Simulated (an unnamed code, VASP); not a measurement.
## Two plane-wave programs on Mg

```
Mg
1.0
     3.07708    0.00000    0.00000
    -1.53854    2.66483    0.00000
     0.00000    0.00000    3.09780
Mg
1
Direct
  0.00000 0.00000 0.50000
```

Alike in both runs: functional PBE; k mesh 6 × 6 × 6; occupations gaussian, width 0.02 eV; no spin polarisation.

The unnamed code relaxed the structure, and its values are those at the end. VASP's run is a single point on that final structure, the one shown.

|  | VASP | unnamed code |
| --- | --- | --- |
| version | VASP 6.6.1 | unnamed code |
| potentials or method | VASP PAW PBE potentials, release 64 (Mg) | scalar-relativistic, plane waves |
| plane-wave cutoff (eV) | 600 | 900 |
| valence electrons in the cell | 2 | 10 |

VASP gave:

- gap on the k mesh at the Fermi level (eV): none
- pressure (GPa): -0.1

**Question.** Which values does the unnamed code return?

**Answer.** gap on the k mesh at the Fermi level (eV): none; pressure (GPa): 0.0.

A gap of «none» marks a metal or a gap that the smearing closes. VASP's potentials hold 2 valence electrons a cell and the unnamed code's 10, so a difference there can come from the potentials and not from the codes. The unnamed code's warnings: radial quadrature taken.

The k mesh is coarse, so the values compare programs but aren't converged.

Run times:

- unnamed code: 21 s of wall time on 2 threads of an Intel Xeon Platinum 8488C (Sapphire Rapids), started by `dft run input.yaml --threads 2 --pin off --max-ram 5120MiB --backend cpu --events-out ev --progress --plain --runs-dir out`.

Each run was timed once on a host shared with other jobs, which can slow it. The unnamed code's time covers its whole relaxation, of 15 steps. The unnamed code was a development build. These times show the scale of the cost.
